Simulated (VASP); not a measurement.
Set up this calculation in VASP 6.6.1, as the native input.

| Item | Value |
| --- | --- |
| Task | single point |
| Functional | LDA |
| Potentials or basis | VASP PAW LDA potentials, release 64 (W_sv) |
| Cutoff | 520 eV |
| k mesh | 22 × 22 × 22 |
| Occupations | gaussian, width 0.15 eV |
| Spin | no spin polarisation |
| Dipole correction | no |
| Further INCAR settings | ALGO = Fast; EDIFF = 1e-07; NBANDS = 13 |

The structure of W lies in POSCAR:

```
W
1.0
    0.0000000000      2.0034451765      2.1092270818
    2.0034451765      0.0000000000      2.1092270818
    2.0034451765      2.0034451765      0.0000000000
W
1
Direct
    0.0000000000      0.0000000000      0.0000000000
```

These files were run (other wordings do the same):

INCAR

```
PREC = Accurate ; ENCUT = 520
EDIFF = 1E-7 ; ISMEAR = 0
SIGMA = 0.15 ; LREAL = F
LASPH = T ; NELM = 80
ALGO = Fast ; ISIF = 2
LWAVE = F ; LCHARG = F
GGA = CA ; NBANDS = 13
```

KPOINTS

```
Automatic mesh
0
Gamma
  22 22 22
```

Potentials or basis: VASP PAW LDA potentials, release 64 (W_sv).

The run is started by

```sh
$ cat potpaw_LDA.64/W_sv/POTCAR > POTCAR
$ mpirun -np 1 vasp_std > vasp.out
```

Results of the run:

```json
{
  "Pressure": "-19.3 GPa",
  "Band gap on the k mesh": "zero (bands 7 and 8 overlap by 3.75 eV)"
}
```

Caveat: the stress differs along the axes, from -23 to -12 GPa; spin-orbit coupling is left out, which moves the levels of the heavy elements.

It took 110 s on 1 thread of Intel(R) Xeon(R) Platinum 8488C (Sapphire Rapids), on a shared host, peak memory 0.27 GiB.
